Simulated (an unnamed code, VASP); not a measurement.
# Two plane-wave programs on Fe2Co3

```
CELL_PARAMETERS angstrom
2.50886 0.00000 0.00000
-1.25443 2.17274 0.00000
0.00000 0.00000 19.83024
ATOMIC_POSITIONS crystal
Fe 0.33333 0.66667 0.05000
Fe 0.33333 0.66667 0.45000
Fe 0.66667 0.33333 0.95000
Fe 0.66667 0.33333 0.55000
Co 0.33333 0.66667 0.65000
Co 0.33333 0.66667 0.85000
Co 0.33333 0.66667 0.25000
Co 0.66667 0.33333 0.75000
Co 0.66667 0.33333 0.15000
Co 0.66667 0.33333 0.35000
```

Alike in both runs: task single point; functional PBE; k mesh 6 × 6 × 1; occupations gaussian, width 0.1 eV; collinear spin.

|  | VASP | unnamed code |
| --- | --- | --- |
| version | VASP 6.6.1 | unnamed code |
| potentials or method | VASP PAW PBE potentials, release 64 (Fe, Co) | scalar-relativistic, plane waves, PAW |
| plane-wave cutoff (eV) | 520 | 420 |
| valence electrons in the cell | 86 | 166 |

The unnamed code gave:

```
gap on the k mesh at the Fermi level (eV)                     : none
pressure (GPa)                                                : -0.1
traceless stress, the component that is largest in VASP (GPa) : 6.50
rms of the force components (eV/Å)                            : 0.154
net moment per atom (μB)                                      : 0.00
size of the moment on the site where the two differ most (μB) : 1.69
```

Task: Which values does VASP return?

Result: gap on the k mesh at the Fermi level (eV): none; pressure (GPa): -0.3; traceless stress, the component that is largest in VASP (GPa): 6.31; rms of the force components (eV/Å): 0.139; net moment per atom (μB): 0.00; size of the moment on the site where the two differ most (μB): 1.63.

Site moments also hang on the region over which each program counts them. Atom by atom the forces differ by 0.018 eV/Å (rms over components). A gap of «none» marks a metal or a gap that the smearing closes. The functional is the same, so the differences come from potentials, cutoffs and numerics. VASP's potentials hold 86 valence electrons a cell and the unnamed code's 166, so a difference there can come from the potentials and not from the codes. The unnamed code's warnings: seeded moment not kept.

The k mesh is coarse, so the values compare programs but aren't converged.

Run times:

- unnamed code: 44 s of wall time on 1 thread of an Intel Xeon Platinum 8488C (Sapphire Rapids), started by `dft run input.yaml --threads 1 --pin off --max-ram 2560MiB --backend cpu --events-out ev --progress --plain --runs-dir out`.

Each time is that of a single run on a shared host, so it is rough. A run may also have computed things that aren't shown. The unnamed code was a development build. These times show the scale of the cost.
